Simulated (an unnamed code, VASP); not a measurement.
One calculation of Cu, two programs

File POSCAR:

```
Cu
1.0
    0.0000000000      1.8050000000      1.8050000000
    1.8050000000      0.0000000000      1.8050000000
    1.8050000000      1.8050000000      0.0000000000
Cu
1
Direct
    0.0000000000      0.0000000000      0.0000000000
```

Contents of INCAR.step1:

```
ALGO = Normal
EDIFF = 1E-4
ENCUT = 600
GGA = PE
ISMEAR = 0
LASPH = True
LCHARG = False
LREAL = False
LWAVE = True
NELM = 60
PREC = Accurate
SIGMA = 0.1
```

File INCAR.step2:

```
ALGO = Normal
EDIFF = 1E-6
EDIFFG = -0.003
ENCUT = 600
IBRION = 2
ISIF = 3
ISMEAR = 0
ISTART = 1
LASPH = True
LCHARG = False
LMIXTAU = True
LREAL = False
LWAVE = False
METAGGA = R2SCAN
NELM = 60
NSW = 80
PREC = Accurate
SIGMA = 0.1
```

Contents of KPOINTS:

```
k-points
0
Gamma
  38 38 38
```

Input for the unnamed code:

```yaml
crystal:
  lattice:
    - [0.0, 1.805, 1.805]
    - [1.805, 0.0, 1.805]
    - [1.805, 1.805, 0.0]
  atoms:
    - { symbol: Cu, position: [0.0, 0.0, 0.0] }
scf:
  occupations: { method: gaussian, width: 0.1 }
output:
  forces: true
  stress: true
  eigenvalues: true
  write_density: true
  write_potential: true
  elf: true
  volumetric_format: npy
kpoints:
  mp_grid: { grid: [38, 38, 38] }
hamiltonian:
  xc: r2scan
relax:
  f_tol: 0.003
  max_steps: 60
  cell: { stress_tol: 0.02 }
```

Alike in both runs: task relaxation of cell and atoms; functional r2SCAN; k mesh 38 × 38 × 38; occupations gaussian, width 0.1 eV; no spin polarisation.

```csv
,VASP,unnamed code
version,VASP 6.6.1,unnamed code
potentials or method,"VASP PAW PBE potentials, release 64 (Cu)","scalar-relativistic, plane waves, PAW"
plane-wave cutoff (eV),600,500
valence electrons in the cell,11,19
```

|  | VASP | unnamed code | unnamed code less VASP |
| --- | --- | --- | --- |
| gap on the k mesh at the Fermi level, each at its own relaxed structure (eV) | none | none | - |
| relaxed volume (Å³/atom) | 11.48 | 11.44 | -0.045 |
| relaxed length of the cell vector where the two differ most in proportion (Å) | 2.532 | 2.529 | -0.0033 |

VASP's potentials were made for PBE, not for r2SCAN. A gap of «none» marks a metal or a gap that the smearing closes. VASP's potentials hold 11 valence electrons a cell and the unnamed code's 19, so a difference there can come from the potentials and not from the codes.

Time and hardware:

|  | unnamed code | VASP |
| --- | --- | --- |
| wall time | 41 s | not given |
| run on | 4 threads | 1 core |
| processor | Intel Xeon Platinum 8488C (Sapphire Rapids) | virtual AMD Turin |
| launch command | `dft run input.yaml --threads 4 --pin off --max-ram 8192MiB --backend cpu --events-out ev --progress --plain --runs-dir out` | `mpirun -np 1 vasp_std > vasp.out` |

Each time is that of a single run on a shared host, so it is rough. The unnamed code's time covers its whole relaxation, of 7 steps. The unnamed code was a development build.
